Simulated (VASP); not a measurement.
Write the native input for VASP 6.6.1 that does the following.

```
Task                   : relaxation of cell and atoms
Functional             : PBE
Potentials or basis    : VASP PAW PBE potentials, release 64 (Dy_3, Be, Se), 4f in core
Cutoff                 : 600 eV
k mesh                 : 6 × 6 × 4
Occupations            : gaussian, width 0.1 eV
Spin                   : no spin polarisation
Dipole correction      : no
Further INCAR settings : ALGO = Normal; EDIFF = 1e-07; IBRION = 2; EDIFFG = -0.04; NSW = 90; ISIF = 3
```

The structure of Dy3Be2Se lies in POSCAR:

```
Dy3Be2Se
1.0
    5.0418968442      0.0000000000      0.0000000000
   -2.5209484221      4.3664107504      0.0000000000
    0.0000000000      0.0000000000      5.6530421970
Dy Be Se
3 2 1
Direct
    0.3333333333      0.6666666667      0.0000000000
    0.6666666667      0.3333333333      0.0000000000
    0.0000000000      0.0000000000      0.5000000000
    0.3333333333      0.6666666667      0.5000000000
    0.6666666667      0.3333333333      0.5000000000
    0.0000000000      0.0000000000      0.0000000000
```

The cell was generated, and may not be a known phase.

These files were run (other wordings do the same):

INCAR

```
SYSTEM = Dy3Be2Se
PREC = Accurate
ENCUT = 600
EDIFF = 1E-7
ISMEAR = 0
SIGMA = 0.1
LREAL = .False.
LASPH = .True.
NELM = 200
ALGO = Normal
ISIF = 3
LWAVE = .False.
LCHARG = .False.
GGA = PE
IBRION = 2
NSW = 90
EDIFFG = -0.04
GGA_COMPAT = .False.
NELMIN = 4
LMAXMIX = 6
```

KPOINTS

```
regular mesh
0
Gamma
  6 6 4
  0 0 0
```

Potentials or basis: VASP PAW PBE potentials, release 64 (Dy_3, Be, Se), 4f in core.

Command:

```bash
$ cat potpaw_PBE.64/Dy_3/POTCAR potpaw_PBE.64/Be/POTCAR potpaw_PBE.64/Se/POTCAR > POTCAR
$ mpirun -np 1 vasp_std > vasp.out
```

Results of the run:

The relaxed volume is 21.03 Å³/atom, the relaxed cell is a = 5.070 Å, b = 5.070 Å, c = 5.668 Å, α = 90.00°, β = 90.00°, γ = 120.00° and the space group after relaxing (to 0.1 Å) is P6/mmm (No. 191). The energy gained by relaxing is 0.6 meV/atom and the ionic steps are 2. The pressure after relaxing is -0.1 GPa and the band gap on the k mesh is zero (an odd number of electrons rules out a gap without spin polarisation).

Caveat: spin-orbit coupling is left out, which moves the levels of the heavy elements; the 4f electrons are frozen in the core, so they carry no moment and show no levels; the run has no spin polarisation.

Wall time 92 s on 1 thread of Intel(R) Xeon(R) 6975P-C (Granite Rapids), with other jobs on the host, peak memory 0.32 GiB.
